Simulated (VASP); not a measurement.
Input of a VASP 6.6.1 run:

INCAR

```
PREC = Accurate ; ENCUT = 600
EDIFF = 1E-6 ; ISMEAR = 0
SIGMA = 0.1 ; LREAL = F
LASPH = T ; NELM = 120
ALGO = Normal ; ISIF = 2
LWAVE = F ; LCHARG = F
GGA = PE ; NBANDS = 42
GGA_COMPAT = F
```

The input KPOINTS:

```
regular mesh
0
Gamma
  12 12 4
```

File POSCAR:

```
Zr5F
1.0
    3.1958934708      0.0000000000      0.0000000000
   -1.5979467354      2.7677249335      0.0000000000
    0.0000000000      0.0000000000     13.9359613156
Zr F
5 1
Direct
    0.6666666667      0.3333333333      0.8710319146
    0.3333333333      0.6666666667      0.6895128697
    0.6666666667      0.3333333333      0.5000000000
    0.3333333333      0.6666666667      0.3104871303
    0.6666666667      0.3333333333      0.1289680854
    0.3333333333      0.6666666667      0.0000000000
```

Potentials or basis: VASP PAW PBE potentials, release 64 (Zr_sv, F).

The run is started by

```sh
$ cat potpaw_PBE.64/Zr_sv/POTCAR potpaw_PBE.64/F/POTCAR > POTCAR
$ mpirun -np 1 vasp_std > vasp.out
```

(1) Estimate the band gap on the k mesh.

(2) Predict the largest force.

(3) Estimate the pressure.

## Answers

(1) zero (an odd number of electrons rules out a gap without spin polarisation).

(2) 0.009 eV/Å.

(3) 0.0 GPa.

Timing: the PBE single point behind this (6 atoms in its input) needed 5.5 min (wall time) on one MPI rank of Intel Xeon 6975P-C (Granite Rapids). The host was shared, so the time is rough.
